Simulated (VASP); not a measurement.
TaC5: single point with PBE

Crystal: TaC5.

```
CELL_PARAMETERS angstrom
0.00000 2.92050 2.92050
2.92050 0.00000 2.92050
2.92050 2.92050 0.00000
ATOMIC_POSITIONS crystal
Ta 0.00000 0.00000 0.00000
C 0.40572 0.78285 0.40572
C 0.40572 0.40572 0.40572
C 0.75000 0.75000 0.75000
C 0.78285 0.40572 0.40572
C 0.40572 0.40572 0.78285
```

The cell was generated, and may not be a known phase.

```
Program             : VASP 6.6.1
Task                : single point
Functional          : PBE
Potentials or basis : VASP PAW PBE potentials, release 64 (Ta_pv, C)
Cutoff              : 600 eV
k mesh              : 4 × 4 × 4
Occupations         : gaussian, width 0.1 eV
Spin                : no spin polarisation
```

```
Pressure               : 0.3 GPa
Largest force          : 0.113 eV/Å
Band gap on the k mesh : zero (an odd number of electrons rules out a gap without spin polarisation)
```

Forces in eV/Å, atoms in the order of the input:
```
Ta   0.000  0.000  0.000
C    0.065 -0.065  0.065
C   -0.065 -0.065 -0.065
C    0.000  0.000  0.000
C   -0.065  0.065  0.065
C    0.065  0.065 -0.065
```

Levels at points of the mesh, in eV from the Fermi level:
| k point | band 14 | band 15 | band 16 | band 17 | band 18 | band 19 |
| --- | --- | --- | --- | --- | --- | --- |
| (0.00, 0.00, 0.00) | -5.24 | 1.05 | 1.05 | 1.05 | 4.69 | 4.69 |
| (0.50, 0.00, 0.00) | -2.34 | -1.10 | -1.10 | 0.21 | 2.59 | 2.59 |
| (0.50, 0.50, 0.00) | -1.19 | -0.53 | -0.53 | 1.79 | 1.79 | 1.92 |

Wall time 17 s on 1 thread of Intel Xeon 8481C, on a shared host, peak memory 0.2 GiB.

Caveat: the k points lie up to 0.47 Å⁻¹ apart, too coarse for converged energies and pressures of a metal; spin-orbit coupling is left out, which moves the levels of the heavy elements; an odd number of electrons without spin polarisation forces a metal; a magnetic or distorted state may lie lower.
